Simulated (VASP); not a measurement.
# SiNi3 (Pm-3m) in VASP: a series of runs

SiNi3 is run at these levels: PBE; tasks: single point.

Program: VASP 6.6.1. These are calculated values, not measurements. Logs are shortened: lines on timing, memory, paths and dates and some standing lists are left out, and cuts for length are marked.

## Step 1: The cell of the first run

Symmetry: Pm-3m, No. 221, cubic system. The conventional cell has a = 3.145 Å, b = 3.145 Å, c = 3.145 Å, α = 90.00°, β = 90.00°, γ = 90.00°. Si (site symmetry m-3m) has 12 Ni at 2.22 Å within 2.9 Å. Within 2.9 Å of Ni (site symmetry 4/mmm) lie 4 Si at 2.22 Å and 8 Ni at 2.22 Å.

## Step 2: Single point, PBE (7.78 Å³/atom)

File INCAR:

```
ALGO = Normal
EDIFF = 1E-6
ENCUT = 600
GGA = PE
GGA_COMPAT = F
ISIF = 2
ISMEAR = -1
LASPH = T
LCHARG = F
LREAL = F
LWAVE = F
NBANDS = 25
NELM = 120
PREC = Accurate
SIGMA = 0.05
```

File KPOINTS:

```
k-points
0
Gamma
  7 7 7
```

File POSCAR:

```
SiNi3
1.0
    3.1449559742      0.0000000000      0.0000000000
    0.0000000000      3.1449559742      0.0000000000
    0.0000000000      0.0000000000      3.1449559742
Si Ni
1 3
Direct
    0.0000000000      0.0000000000      0.0000000000
    0.0000000000      0.5000000000      0.5000000000
    0.5000000000      0.0000000000      0.5000000000
    0.5000000000      0.5000000000      0.0000000000
```

Potentials or basis: VASP PAW PBE potentials, release 64 (Si, Ni).

The run is started by

```bash
> cat potpaw_PBE.64/Si/POTCAR potpaw_PBE.64/Ni/POTCAR > POTCAR
> mpirun -np 1 vasp_std > vasp.out
```

OUTCAR:

```text
EDIFF = 1E-6
   ENCUT = 600
   GGA = PE
   ISIF = 2
   ISMEAR = -1
   LASPH = T
   LREAL = F
   NELM = 120
   PREC = Accurate

 ion  position               nearest neighbor table
   1  0.000  0.000  0.000-   2 2.22   3 2.22   4 2.22   2 2.22   3 2.22   2 2.22   4 2.22   2 2.22
                             3 2.22   4 2.22   3 2.22   4 2.22
   2  0.000  0.500  0.500-   1 2.22   3 2.22   4 2.22   1 2.22   4 2.22   1 2.22   3 2.22   1 2.22
                             3 2.22   4 2.22   4 2.22   3 2.22
   3  0.500  0.000  0.500-   1 2.22   2 2.22   4 2.22   1 2.22   4 2.22   2 2.22   4 2.22   4 2.22
                             1 2.22   2 2.22   1 2.22   2 2.22
   4  0.500  0.500  0.000-   1 2.22   2 2.22   3 2.22   2 2.22   3 2.22   1 2.22   3 2.22   3 2.22
                             1 2.22   2 2.22   2 2.22   1 2.22

  LATTYP: Found a simple cubic cell.
 ALAT       =     3.1449559742

  Lattice vectors:

 A1 = (   3.1449559742,   0.0000000000,   0.0000000000)
 A2 = (   0.0000000000,   3.1449559742,   0.0000000000)
 A3 = (   0.0000000000,   0.0000000000,   3.1449559742)

Analysis of symmetry for initial positions (statically):
=====================================================================
 Subroutine PRICEL returns:
 Original cell was already a primitive cell.

 Routine SETGRP: Setting up the symmetry group for a
 simple cubic supercell.

 Subroutine GETGRP returns: Found 48 space group operations
 (whereof 48 operations were pure point group operations)
 out of a pool of 48 trial point group operations.

The static configuration has the point symmetry O_h .

Analysis of symmetry for dynamics (positions and initial velocities):
=====================================================================
 Subroutine PRICEL returns:
 Original cell was already a primitive cell.

 Routine SETGRP: Setting up the symmetry group for a
 simple cubic supercell.

 Subroutine GETGRP returns: Found 48 space group operations
 (whereof 48 operations were pure point group operations)
 out of a pool of 48 trial point group operations.

The dynamic configuration has the point symmetry O_h .

 Subroutine INISYM returns: Found 48 space group operations
 (whereof 48 operations are pure point group operations),
 and found     1 'primitive' translations

----------------------------------------------------------------------------------------

                                     Primitive cell

  volume of cell :      31.1060

  direct lattice vectors                    reciprocal lattice vectors
     3.144955974  0.000000000  0.000000000     0.317969475  0.000000000  0.000000000
     0.000000000  3.144955974  0.000000000     0.000000000  0.317969475  0.000000000
     0.000000000  0.000000000  3.144955974     0.000000000  0.000000000  0.317969475

  length of vectors
     3.144955974  3.144955974  3.144955974     0.317969475  0.317969475  0.317969475

  position of ions in fractional coordinates (direct lattice)
     0.000000000  0.000000000  0.000000000
     0.000000000  0.500000000  0.500000000
     0.500000000  0.000000000  0.500000000
     0.500000000  0.500000000  0.000000000

  ion indices of the primitive-cell ions
   primitive index   ion index
                 1           1
                 2           2
                 3           3
                 4           4

----------------------------------------------------------------------------------------

 KPOINTS: k-points

Automatic generation of k-mesh.
 Grid dimensions read from file:
 generate k-points for:    7    7    7

 Generating k-lattice:

  Cartesian coordinates                     Fractional coordinates (reciprocal lattice)
     0.045424211  0.000000000  0.000000000     0.142857143  0.000000000  0.000000000
     0.000000000  0.045424211  0.000000000     0.000000000  0.142857143  0.000000000
     0.000000000  0.000000000  0.045424211     0.000000000  0.000000000  0.142857143

  Length of vectors
     0.045424211  0.045424211  0.045424211

  Shift w.r.t. Gamma in fractional coordinates (k-lattice)
     0.000000000  0.000000000  0.000000000

 Subroutine IBZKPT returns following result:
 ===========================================

 Found     20 irreducible k-points:

 Following reciprocal coordinates:
            Coordinates               Weight
  0.000000  0.000000  0.000000      1.000000
  0.142857  0.000000  0.000000      6.000000
  0.285714  0.000000  0.000000      6.000000
  0.428571  0.000000  0.000000      6.000000
  0.142857  0.142857  0.000000     12.000000
  0.285714  0.142857  0.000000     24.000000
[... 12 lines left out ...]
  0.428571  0.428571  0.285714     24.000000
  0.428571  0.428571  0.428571      8.000000
   k-points           NKPTS =     20   k-points in BZ     NKDIM =     20   number of bands    NBANDS=     25
   number of dos      NEDOS =    301   number of ions     NIONS =      4
   total plane-waves  NPLWV =  21952
   dimension x,y,z NGX =    28 NGY =   28 NGZ =   28
   dimension x,y,z NGXF=    56 NGYF=   56 NGZF=   56
   ions per type =               1   3
   NGX,Y,Z   is equivalent  to a cutoff of  14.80, 14.80, 14.80 a.u.
   NGXF,Y,Z  is equivalent  to a cutoff of  29.60, 29.60, 29.60 a.u.
 SYSTEM =  unknown system
   PREC   = accura    normal or accurate (medium, high low for compatibility)
   ISTART =      0    job   : 0-new  1-cont  2-samecut
   ICHARG =      2    charge: 1-file 2-atom 10-const
   ISPIN  =      1    spin polarized calculation?
   LNONCOLLINEAR =      F non collinear calculations
   LSORBIT =      F    spin-orbit coupling
   LASPH  =      T    aspherical Exc in radial PAW
   ENCUT  =  600.0 eV  44.10 Ry    6.64 a.u.   6.28  6.28  6.28*2*pi/ulx,y,z
   NELM   =    120;   NELMIN=  2; NELMDL= -5     # of ELM steps
   EDIFF  = 0.1E-05   stopping-criterion for ELM
   LREAL  =      F    real-space projection
   EDIFFG = 0.1E-04   stopping-criterion for IOM
   NSW    =      0    number of steps for IOM
   IBRION =     -1    ionic relax: 0-MD 1-quasi-New 2-CG
   NFREE  =      0    steps in history (QN), initial steepest desc. (CG)
   ISIF   =      2    stress and relaxation
   ISYM   =      2    0-nonsym 1-usesym 2-fastsym
   POTIM  = 0.5000    time-step for ionic-motion
   TEBEG  =    0.0;   TEEND  =   0.0 temperature during run
   PSTRESS=    0.0 pullay stress
   NELECT =      34.0000    total number of electrons
   NUPDOWN=      -1.0000    fix difference up-down
   EMIN   =  10.00;   EMAX   =-10.00  energy-range for DOS
   EFERMI =   0.00;   METHOD = LEGACY
   ISMEAR =    -1;   SIGMA  =   0.05  broadening in eV -4-tet -1-fermi 0-gaus
   EFERMI_NEDOS =   21; number of points for ismear=-14 and -15
   IALGO  =     38    algorithm
   IMIX   =      4    mixing-type and parameters
     AMIX     =   0.40;   BMIX     =  1.00
     AMIX_MAG =   1.60;   BMIX_MAG =  1.00
  volume/ion in A,a.u.               =       7.78        52.48
  Fermi-wavevector in a.u.,A,eV,Ry     =   1.686371  3.186780 38.692909  2.843849
  Thomas-Fermi vector in A             =   2.769048
   LORBIT       =      0    0 simple, 1 ext, 2 COOP (PROOUT), +10 PAW based schemes
   GGA     = PE    functional components
   LHFCALC =     F    Hartree Fock is set to
   AEXX    =    0.0000 exact exchange contribution
   IVDW    =     0    specifies the selected vdW correction
   LEPSILON=     F    determine dielectric tensor
   LRPA    =     F    only Hartree local field effects (RPA)
 non-spin polarized calculation
  energy-cutoff  :      600.00
  volume of cell :       31.11
 maximum number of plane-waves:      1050
 NGX is ok and might be reduce to    28

 number of electron      34.0000006 magnetization

 Free energy of the ion-electron system (eV)
  ---------------------------------------------------
  ext. energy  EPLUGINS =         0.00000000
  ---------------------------------------------------
  free energy    TOTEN  =       -19.59757444 eV

  energy without entropy =      -19.59101491  energy(sigma->0) =      -19.59429468

 E-fermi :  16.4515     XC(G=0): -14.9988

 val. band max:       16.3277132680   @ k =   0.1429   0.1429   0.1429
 cond. band min:      16.5126653875   @ k =   0.0000   0.0000   0.0000
 fundamental gap:      0.1849521195
 Fermi energy:        16.4515276266

 k-point     1 :       0.0000    0.0000    0.0000
  band No.  band energies     occupation
      1       1.5997      2.00000
      2       8.9199      2.00000
      3       9.9309      2.00000
      4       9.9309      2.00000
      5      10.6988      2.00000
      6      10.6988      2.00000
[... 17 lines left out ...]
     24      29.7255      0.00000
     25      29.7255      0.00000

 k-point     2 :       0.1429    0.0000    0.0000
  band No.  band energies     occupation
      1       1.9118      2.00000
      2       9.0452      2.00000
      3       9.6539      2.00000
      4      10.1758      2.00000
      5      10.7202      2.00000
      6      10.7202      2.00000
[... 17 lines left out ...]
     24      28.6132      0.00000
     25      29.2546      0.00000

 k-point     3 :       0.2857    0.0000    0.0000
  band No.  band energies     occupation
      1       2.8071      2.00000
      2       8.2906      2.00000
      3       9.7299      2.00000
      4      10.7452      2.00000
      5      10.7452      2.00000
      6      10.8247      2.00000
[... 17 lines left out ...]
     24      26.9878      0.00000
     25      30.0420      0.00000

 k-point     4 :       0.4286    0.0000    0.0000
  band No.  band energies     occupation
      1       4.0594      2.00000
      2       6.7017      2.00000
      3      10.1958      2.00000
      4      10.7335      2.00000
      5      10.7335      2.00000
      6      11.3983      2.00000
[... 17 lines left out ...]
     24      26.6163      0.00000
     25      31.1796      0.00000
[... 365 lines left out ...]
 k-point    18 :       0.4286    0.2857    0.2857
  band No.  band energies     occupation
      1       5.6081      2.00000
      2       8.2821      2.00000
      3       9.2146      2.00000
      4      10.6141      2.00000
      5      11.2597      2.00000
      6      11.2940      2.00000
[... 17 lines left out ...]
     24      29.5218      0.00000
     25      30.5767      0.00000

 k-point    19 :       0.4286    0.4286    0.2857
  band No.  band energies     occupation
      1       5.9953      2.00000
      2       8.7732      2.00000
      3       9.2139      2.00000
      4      10.4782      2.00000
      5      10.9846      2.00000
      6      11.5700      2.00000
[... 17 lines left out ...]
     24      30.5004      0.00000
     25      33.1943      0.00000

 k-point    20 :       0.4286    0.4286    0.4286
  band No.  band energies     occupation
      1       6.0063      2.00000
      2       9.4016      2.00000
      3      10.0008      2.00000
      4      10.0008      2.00000
      5      11.3202      2.00000
      6      11.3202      2.00000
[... 17 lines left out ...]
     24      33.8676      0.00000
     25      33.8676      0.00000

------------------------ aborting loop because EDIFF is reached ----------------------------------------

  FORCE on cell =-STRESS in cart. coord.  units (eV):
  Direction    XX          YY          ZZ          XY          YZ          ZX
  --------------------------------------------------------------------------------------
  -------------------------------------------------------------------------------------
  Total       28.8573930     28.8573930     28.8573930      0.0000000      0.0000000     -0.0000000
  in kB     1486.3598533   1486.3598533   1486.3598533      0.0000000      0.0000000     -0.0000000
  external PRESSURE =    1486.3598533 kB  Pullay stress =       0.0000000 kB

 VOLUME and BASIS-vectors are now :
 -----------------------------------------------------------------------------
  energy-cutoff  :      600.00
  volume of cell :       31.11
      direct lattice vectors                 reciprocal lattice vectors
     3.144955974  0.000000000  0.000000000     0.317969475  0.000000000  0.000000000
     0.000000000  3.144955974  0.000000000     0.000000000  0.317969475  0.000000000
     0.000000000  0.000000000  3.144955974     0.000000000  0.000000000  0.317969475

 POSITION                                       TOTAL-FORCE (eV/Angst)
 -----------------------------------------------------------------------------------
      0.00000      0.00000      0.00000         0.000000      0.000000      0.000000
      0.00000      1.57248      1.57248         0.000000      0.000000      0.000000
      1.57248      0.00000      1.57248         0.000000      0.000000      0.000000
      1.57248      1.57248      0.00000         0.000000      0.000000      0.000000
 -----------------------------------------------------------------------------------
    total drift:                                0.000000      0.000000      0.000000

  FREE ENERGIE OF THE ION-ELECTRON SYSTEM (eV)
  ---------------------------------------------------
  free  energy   TOTEN  =       -19.5975744412 eV

  energy  without entropy=      -19.5910149148  energy(sigma->0) =      -19.59429468
```

It took 19 s on 1 thread of Intel Xeon 8481C, shared host; peak memory 0.16 GiB.

What came out:

| Quantity | Value |
| --- | --- |
| Free energy | -19.5976 eV |
| Pressure | 148.6 GPa |
| Band gap on the k mesh | zero (bands 17 and 18 overlap by 0.30 eV) |

Caveat: the cell stands under pressure.

[end of part 1 of 2]

The gap in the log of VASP goes by the Fermi energy; the results here count the filled bands.